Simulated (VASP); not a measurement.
Runs of VASP 6.6.1 on Zr3Si. The structure is that of space group Fm-3m (No. 225), or close to it. The cells are those of the table. The cell was generated, and may not be a known phase.

| task | spin | cell | gap on the mesh (eV) | pressure (GPa) |
| --- | --- | --- | --- | --- |
| single point | collinear | a = 4.833 Å, angles 60.0°, 4 atoms | none | 0.3 |
| single point | off | a = 4.833 Å, angles 60.0°, 4 atoms | none | 0.0 |
| relaxation of cell and atoms | off | relaxed from a = 4.973 Å, angles 60.0°, 4 atoms | none | -0.1 |
| single point | off | a = 4.973 Å, angles 60.0°, 4 atoms | none | (a) |

Alike in all rows: level PBE; potentials or basis VASP PAW PBE potentials, release 64 (Zr_sv, Si); k mesh 4 × 4 × 4; cutoff (eV) 500; smearing gaussian 0.1 eV.

Problem. Fill in the values left out.

Solution. (a) -7.9.

Caveats: all runs use coarse meshes.

A k mesh can miss the band edges, and the runs leave out spin-orbit coupling on Zr.

A gap of «none» marks levels without a gap at the run's occupations.

Wall times with 4 atoms in the input: PBE single point (3 runs), 16 to 43 s each; PBE cell relaxation, 63 s. They ran on one MPI rank of Intel Xeon (Emerald Rapids) or Intel Xeon 8481C. The times give a sense of scale, and aren't a controlled comparison. The hosts were shared, so the times are rough.
